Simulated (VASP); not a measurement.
# B3Cl2 in VASP: notebook

B3Cl2 is run at these levels: PBE; tasks: single point.

Everything below comes from runs of VASP 6.6.1. Logs are shortened: lines on timing, memory, paths and dates and some standing lists are left out, and cuts for length are marked.

### Step 1. The cell of the first run

The structure is orthorhombic, space group Cmmm (No. 65). Conventional cell: a = 3.170 Å, b = 5.739 Å, c = 9.645 Å, α = 90.00°, β = 90.00°, γ = 90.00°. Within 2.1 Å of B (site symmetry 2/m) lie 2 B at 1.59 Å. B (site symmetry mmm) has 2 Cl at 1.66 Å within 2.2 Å. Within 2.2 Å of Cl (site symmetry mm2) lie 1 B at 1.66 Å.

The cell was generated, and may not be a known phase.

### Step 2. Single point, PBE

INCAR

```
SYSTEM = B3Cl2
PREC = Accurate
ENCUT = 500
EDIFF = 1E-6
ISMEAR = 0
SIGMA = 0.1
LREAL = .FALSE.
LASPH = .TRUE.
NELM = 120
ALGO = Normal
ISIF = 2
LWAVE = .FALSE.
LCHARG = .FALSE.
GGA = PE
NBANDS = 20
GGA_COMPAT = .FALSE.
```

KPOINTS

```
Automatic mesh
0
G
  6 6 2
  0 0 0
```

POSCAR

```
B3Cl2
1.0
    1.5850159049     -2.8695422795      0.0000000000
    1.5850159049      2.8695422795      0.0000000000
    0.0000000000      0.0000000000      9.6445868804
B Cl
3 2
Direct
    0.5000000000      0.0000000000      0.0000000000
    0.0000000000      0.5000000000      0.0000000000
    0.5000000000      0.5000000000      0.5000000000
    0.5000000000      0.5000000000      0.6723937406
    0.5000000000      0.5000000000      0.3276062594
```

Potentials or basis: VASP PAW PBE potentials, release 64 (B, Cl).

Started as:

```sh
> cat potpaw_PBE.64/B/POTCAR potpaw_PBE.64/Cl/POTCAR > POTCAR
> mpirun -np 1 vasp_std > vasp.out
```

OUTCAR:

```text
SYSTEM = B3Cl2
   PREC = Accurate
   ENCUT = 500
   EDIFF = 1E-6
   ISMEAR = 0
   LREAL = .FALSE.
   LASPH = .TRUE.
   NELM = 120
   ISIF = 2
   GGA = PE

 ion  position               nearest neighbor table
   1  0.500  0.000  0.000-   2 1.59   2 1.59
   2  0.000  0.500  0.000-   1 1.59   1 1.59
   3  0.500  0.500  0.500-   4 1.66   5 1.66
   4  0.500  0.500  0.672-   3 1.66
   5  0.500  0.500  0.328-   3 1.66

  LATTYP: Found a base centered orthorhombic cell.
 ALAT       =     3.1700318098
 B/A-ratio  =     1.8104186025
 C/A-ratio  =     3.0424258995

  Lattice vectors:

 A1 = (   1.5850159049,  -2.8695422795,   0.0000000000)
 A2 = (   1.5850159049,   2.8695422795,   0.0000000000)
 A3 = (   0.0000000000,   0.0000000000,   9.6445868804)

Analysis of symmetry for initial positions (statically):
=====================================================================
 Subroutine PRICEL returns:
 Original cell was already a primitive cell.

 Routine SETGRP: Setting up the symmetry group for a
 base centered orthorhombic supercell.

 Subroutine GETGRP returns: Found  8 space group operations
 (whereof  8 operations were pure point group operations)
 out of a pool of  8 trial point group operations.

The static configuration has the point symmetry D_2h.

Analysis of symmetry for dynamics (positions and initial velocities):
=====================================================================
 Subroutine PRICEL returns:
 Original cell was already a primitive cell.

 Routine SETGRP: Setting up the symmetry group for a
 base centered orthorhombic supercell.

 Subroutine GETGRP returns: Found  8 space group operations
 (whereof  8 operations were pure point group operations)
 out of a pool of  8 trial point group operations.

The dynamic configuration has the point symmetry D_2h.

 Subroutine INISYM returns: Found  8 space group operations
 (whereof  8 operations are pure point group operations),
 and found     1 'primitive' translations

----------------------------------------------------------------------------------------

                                     Primitive cell

  volume of cell :      87.7324

  direct lattice vectors                    reciprocal lattice vectors
     1.585015905 -2.869542280  0.000000000     0.315454248 -0.174243817  0.000000000
     1.585015905  2.869542280  0.000000000     0.315454248  0.174243817  0.000000000
[... 92 lines left out ...]
   LREAL  =      F    real-space projection
   EDIFFG = 0.1E-04   stopping-criterion for IOM
   NSW    =      0    number of steps for IOM
   IBRION =     -1    ionic relax: 0-MD 1-quasi-New 2-CG
   NFREE  =      0    steps in history (QN), initial steepest desc. (CG)
   ISIF   =      2    stress and relaxation
   ISYM   =      2    0-nonsym 1-usesym 2-fastsym
   POTIM  = 0.5000    time-step for ionic-motion
   TEBEG  =    0.0;   TEEND  =   0.0 temperature during run
   PSTRESS=    0.0 pullay stress
   NELECT =      23.0000    total number of electrons
   NUPDOWN=      -1.0000    fix difference up-down
   EMIN   =  10.00;   EMAX   =-10.00  energy-range for DOS
   EFERMI =   0.00;   METHOD = LEGACY
   ISMEAR =     0;   SIGMA  =   0.10  broadening in eV -4-tet -1-fermi 0-gaus
   EFERMI_NEDOS =   21; number of points for ismear=-14 and -15
   IALGO  =     38    algorithm
   IMIX   =      4    mixing-type and parameters
     AMIX     =   0.40;   BMIX     =  1.00
     AMIX_MAG =   1.60;   BMIX_MAG =  1.00
  volume/ion in A,a.u.               =      17.55       118.41
  Fermi-wavevector in a.u.,A,eV,Ry     =   1.047766  1.979990 14.936650  1.097813
  Thomas-Fermi vector in A             =   2.182659
   LORBIT       =      0    0 simple, 1 ext, 2 COOP (PROOUT), +10 PAW based schemes
   GGA     = PE    functional components
   LHFCALC =     F    Hartree Fock is set to
   AEXX    =    0.0000 exact exchange contribution
   IVDW    =     0    specifies the selected vdW correction
   LEPSILON=     F    determine dielectric tensor
   LRPA    =     F    only Hartree local field effects (RPA)
 non-spin polarized calculation
 Gauss-broadening in eV      SIGMA  =   0.10
  energy-cutoff  :      500.00
  volume of cell :       87.73
 maximum number of plane-waves:      2268
   NGX = 11   NGY = 11   NGZ = 35

 number of electron      23.0000000 magnetization

 Free energy of the ion-electron system (eV)
  ---------------------------------------------------
  ext. energy  EPLUGINS =         0.00000000
  ---------------------------------------------------
  free energy    TOTEN  =       -20.67836705 eV

  energy without entropy =      -20.67404054  energy(sigma->0) =      -20.67620380

 E-fermi :   2.8082     XC(G=0):  -8.8479

 val. band max:        2.6574146050   @ k =   0.3333   0.0000   0.0000
 cond. band min:       2.8724451097   @ k =   0.3333   0.3333   0.5000
 fundamental gap:      0.2150305047
 Fermi energy:         2.8081863440

 k-point     1 :       0.0000    0.0000    0.0000
  band No.  band energies     occupation
      1     -16.2163      2.00000
      2     -15.8294      2.00000
      3      -7.2437      2.00000
      4      -6.2962      2.00000
      5      -5.4087      2.00000
      6      -1.6301      2.00000
[... 541 lines left out ...]
     19      10.5695      0.00000
     20      10.8900      0.00000

 [... further k-points ...]

------------------------ aborting loop because EDIFF is reached ----------------------------------------

  FORCE on cell =-STRESS in cart. coord.  units (eV):
  Direction    XX          YY          ZZ          XY          YZ          ZX
  --------------------------------------------------------------------------------------
  -------------------------------------------------------------------------------------
  Total       -0.0885705     -0.0572705     -0.2112914      0.0000000      0.0000000      0.0000000
  in kB       -1.6174837     -1.0458797     -3.8586239      0.0000000      0.0000000      0.0000000
  external PRESSURE =      -2.1739957 kB  Pullay stress =       0.0000000 kB

 VOLUME and BASIS-vectors are now :
 -----------------------------------------------------------------------------
  energy-cutoff  :      500.00
  volume of cell :       87.73
      direct lattice vectors                 reciprocal lattice vectors
     1.585015905 -2.869542280  0.000000000     0.315454248 -0.174243817  0.000000000
     1.585015905  2.869542280  0.000000000     0.315454248  0.174243817  0.000000000
     0.000000000  0.000000000  9.644586880     0.000000000  0.000000000  0.103685105

 POSITION                                       TOTAL-FORCE (eV/Angst)
 -----------------------------------------------------------------------------------
      0.79251     -1.43477      0.00000        -0.000000     -0.000000      0.000000
      0.79251      1.43477      0.00000        -0.000000     -0.000000      0.000000
      1.58502      0.00000      4.82229        -0.000000      0.000000      0.000000
      1.58502      0.00000      6.48496         0.000000      0.000000     -0.059083
      1.58502      0.00000      3.15963         0.000000      0.000000      0.059083
 -----------------------------------------------------------------------------------
    total drift:                               -0.000000     -0.000000      0.000000

  FREE ENERGIE OF THE ION-ELECTRON SYSTEM (eV)
  ---------------------------------------------------
  free  energy   TOTEN  =       -20.6783670535 eV

  energy  without entropy=      -20.6740405371  energy(sigma->0) =      -20.67620380
```

OSZICAR:

```text
N       E                     dE             d eps       ncg     rms          rms(c)
DAV:   1     0.960061834579E+02    0.96006E+02   -0.96977E+03  1040   0.933E+02
DAV:   2    -0.171356880669E+02   -0.11314E+03   -0.10901E+03  1416   0.182E+02
DAV:   3    -0.241939795073E+02   -0.70583E+01   -0.70215E+01  1304   0.474E+01
DAV:   4    -0.242740805588E+02   -0.80101E-01   -0.80053E-01  1392   0.573E+00
DAV:   5    -0.242754341567E+02   -0.13536E-02   -0.13535E-02  1300   0.753E-01    0.157E+01
DAV:   6    -0.209313380454E+02    0.33441E+01   -0.76301E+00  1244   0.741E+00    0.904E+00
DAV:   7    -0.207011217706E+02    0.23022E+00   -0.12475E+00  1208   0.594E+00    0.322E+00
DAV:   8    -0.206790715682E+02    0.22050E-01   -0.23942E-01  1352   0.240E+00    0.231E+00
DAV:   9    -0.206815208913E+02   -0.24493E-02   -0.21362E-02  1264   0.760E-01    0.512E-01
DAV:  10    -0.206784424973E+02    0.30784E-02   -0.72189E-03  1200   0.392E-01    0.396E-01
DAV:  11    -0.206783682803E+02    0.74217E-04   -0.74812E-04  1320   0.151E-01    0.118E-01
DAV:  12    -0.206783635534E+02    0.47269E-05   -0.80946E-05  1368   0.469E-02    0.860E-02
DAV:  13    -0.206783672486E+02   -0.36952E-05   -0.14799E-05  1208   0.233E-02    0.101E-02
DAV:  14    -0.206783670535E+02    0.19504E-06   -0.59868E-07   784   0.458E-03
   1 F= -.20678367E+02 E0= -.20676204E+02  d E =-.432652E-02
```

Run time: 26 s. Hardware: 1 thread of Intel Xeon 8481C, shared host; peak memory 0.2 GiB.

What came out:

| Quantity | Value |
| --- | --- |
| Free energy | -20.6784 eV |
| Pressure | -0.2 GPa |
| Largest force | 0.059 eV/Å |
| Band gap on the k mesh | zero (an odd number of electrons rules out a gap without spin polarisation) |

Forces on the atoms (eV/Å):
```
B    0.000  0.000  0.000
B    0.000  0.000  0.000
B    0.000  0.000  0.000
Cl   0.000  0.000 -0.059
Cl   0.000  0.000  0.059
```

Caveat: the k points lie up to 0.38 Å⁻¹ apart, too coarse for converged energies and pressures of a metal; this functional lacks dispersion, which binds layers or chains, so the pressure and a relaxed spacing across them are unreliable; an odd number of electrons without spin polarisation forces a metal; a magnetic or distorted state may lie lower.

### Step 3. Single point, PBE

This run uses another cell than the first one, of 17.44 Å³/atom.

INCAR

```
SYSTEM = B3Cl2
ALGO = Normal ; EDIFF = 1E-6
ENCUT = 520 ; GGA = PE
ISIF = 2 ; ISMEAR = 0
LASPH = .TRUE. ; LCHARG = .TRUE.
LELF = .TRUE. ; LREAL = .FALSE.
LVHAR = .TRUE. ; LWAVE = .FALSE.
NBANDS = 20 ; NELM = 80
PREC = Accurate ; SIGMA = 0.1
```

KPOINTS

```
k-points
0
G
  4 4 4
  0 0 0
```

POSCAR

```
B3Cl2
1.0
    9.4492354733      0.0000000000      0.0000000000
    0.0000000000      1.5797015019      2.9216563144
    0.0000000000     -1.5797015019      2.9216563144
B Cl
3 2
Direct
    0.0000000000      0.4046399989      0.9046813071
    0.0000000000      0.9046813071      0.4046399989
    0.5000000000      0.4052842488      0.4052842488
    0.3240319323      0.4048200164      0.4048200164
    0.6759680677      0.4048200164      0.4048200164
```

Potentials or basis: VASP PAW PBE potentials, release 64 (B, Cl).

Started as:

```sh
> cat potpaw_PBE.64/B/POTCAR potpaw_PBE.64/Cl/POTCAR > POTCAR
> mpirun -np 1 vasp_std > vasp.out
```

OUTCAR:

```text
SYSTEM = B3Cl2
   EDIFF = 1E-6
   ENCUT = 520
   GGA = PE
   ISIF = 2
   ISMEAR = 0
   LASPH = .TRUE.
   LREAL = .FALSE.
   NELM = 80
   PREC = Accurate

 ion  position               nearest neighbor table
   1  0.000  0.405  0.905-   2 1.58   2 1.58
   2  0.000  0.905  0.405-   1 1.58   1 1.58
   3  0.500  0.405  0.405-   4 1.66   5 1.66
   4  0.324  0.405  0.405-   3 1.66
   5  0.676  0.405  0.405-   3 1.66
[... 681 lines left out ...]
  Direction    XX          YY          ZZ          XY          YZ          ZX
  --------------------------------------------------------------------------------------
  -------------------------------------------------------------------------------------
  Total       -0.2727393     -0.1211738      0.0002351      0.0000000      0.0000000      0.0000000
  in kB       -5.0098815     -2.2258119      0.0043184      0.0000000      0.0000000      0.0000000
  external PRESSURE =      -2.4104583 kB  Pullay stress =       0.0000000 kB

 VOLUME and BASIS-vectors are now :
 -----------------------------------------------------------------------------
  energy-cutoff  :      520.00
  volume of cell :       87.22
      direct lattice vectors                 reciprocal lattice vectors
     9.449235473  0.000000000  0.000000000     0.105828668  0.000000000  0.000000000
     0.000000000  1.579701502  2.921656314     0.000000000  0.316515493  0.171135803
     0.000000000 -1.579701502  2.921656314     0.000000000 -0.316515493  0.171135803

 POSITION                                       TOTAL-FORCE (eV/Angst)
 -----------------------------------------------------------------------------------
      0.00000     -0.78992      3.82539         0.000000      0.006156      0.000305
      0.00000      0.78992      3.82539         0.000000     -0.006156      0.000305
      4.72462      0.00000      2.36820         0.000000      0.000000     -0.006005
      3.06185      0.00000      2.36549         0.089584      0.000000      0.002698
      6.38738      0.00000      2.36549        -0.089584      0.000000      0.002698
 -----------------------------------------------------------------------------------
    total drift:                                0.000000      0.000000      0.000031

  FREE ENERGIE OF THE ION-ELECTRON SYSTEM (eV)
  ---------------------------------------------------
  free  energy   TOTEN  =       -20.8081182680 eV

  energy  without entropy=      -20.8002782830  energy(sigma->0) =      -20.80419828
```

OSZICAR:

```text
N       E                     dE             d eps       ncg     rms          rms(c)
DAV:   1     0.957896625707E+02    0.95790E+02   -0.98609E+03   840   0.958E+02
DAV:   2    -0.169978525649E+02   -0.11279E+03   -0.10834E+03  1108   0.183E+02
DAV:   3    -0.241088034240E+02   -0.71110E+01   -0.70696E+01  1060   0.476E+01
DAV:   4    -0.241899934378E+02   -0.81190E-01   -0.81151E-01  1120   0.588E+00
DAV:   5    -0.241913384119E+02   -0.13450E-02   -0.13449E-02  1064   0.765E-01    0.157E+01
DAV:   6    -0.210514196489E+02    0.31399E+01   -0.92064E+00   984   0.839E+00    0.923E+00
DAV:   7    -0.208370676520E+02    0.21435E+00   -0.13527E+00   964   0.606E+00    0.339E+00
DAV:   8    -0.208346576318E+02    0.24100E-02   -0.75466E-01  1056   0.275E+00    0.247E+00
DAV:   9    -0.208185105477E+02    0.16147E-01   -0.52591E-01  1064   0.143E+00    0.708E-01
DAV:  10    -0.208162604510E+02    0.22501E-02   -0.20971E-01  1020   0.937E-01    0.449E-01
DAV:  11    -0.208085525972E+02    0.77079E-02   -0.89133E-02   992   0.560E-01    0.228E-01
DAV:  12    -0.208083933786E+02    0.15922E-03   -0.12687E-03   988   0.157E-01    0.137E-01
DAV:  13    -0.208081359822E+02    0.25740E-03   -0.78812E-04  1020   0.674E-02    0.967E-02
DAV:  14    -0.208081284521E+02    0.75301E-05   -0.64071E-05  1004   0.385E-02    0.358E-02
DAV:  15    -0.208081202781E+02    0.81741E-05   -0.18560E-05  1052   0.122E-02    0.282E-02
DAV:  16    -0.208081182685E+02    0.20096E-05   -0.45120E-06   948   0.952E-03    0.698E-03
DAV:  17    -0.208081182680E+02    0.50113E-09   -0.25138E-07   536   0.222E-03
   1 F= -.20808118E+02 E0= -.20804198E+02  d E =-.783998E-02
```

Wall time 81 s (1 thread of AMD EPYC 9755, shared host); peak memory 0.18 GiB.

What came out:

* Free energy: -20.8081 eV
* Pressure: -0.2 GPa
* Largest force: 0.090 eV/Å
* Band gap on the k mesh: zero (an odd number of electrons rules out a gap without spin polarisation)

Forces on the atoms (eV/Å):
```
B    0.000  0.006  0.000
B    0.000 -0.006  0.000
B    0.000  0.000 -0.006
Cl   0.090  0.000  0.003
Cl  -0.090  0.000  0.003
```

Levels at points of the mesh, in eV from the Fermi level:
```csv
k point,band 9,band 10,band 11,band 12,band 13,band 14
"(0.00, 0.00, 0.00)",-3.38,-2.64,-1.91,1.14,2.03,2.96
"(0.50, 0.00, 0.00)",-3.38,-2.63,-2.20,1.61,2.06,2.93
"(0.00, 0.50, 0.00)",-5.36,-4.37,-0.61,1.87,2.02,2.02
"(0.50, 0.50, 0.00)",-5.36,-4.37,-0.78,1.67,1.99,2.36
"(0.00, 0.50, 0.50)",-3.91,-3.51,-3.15,-0.71,-0.60,2.63
"(0.50, 0.50, 0.50)",-3.91,-3.46,-3.15,-1.39,0.18,2.64
```

Caveat: the k points lie up to 0.57 Å⁻¹ apart, too coarse for converged energies and pressures of a metal; this functional lacks dispersion, which binds layers or chains, so the pressure and a relaxed spacing across them are unreliable; an odd number of electrons without spin polarisation forces a metal; a magnetic or distorted state may lie lower.

[end of part 1 of 2]

The gap in the log of VASP goes by the Fermi energy; the results here count the filled bands.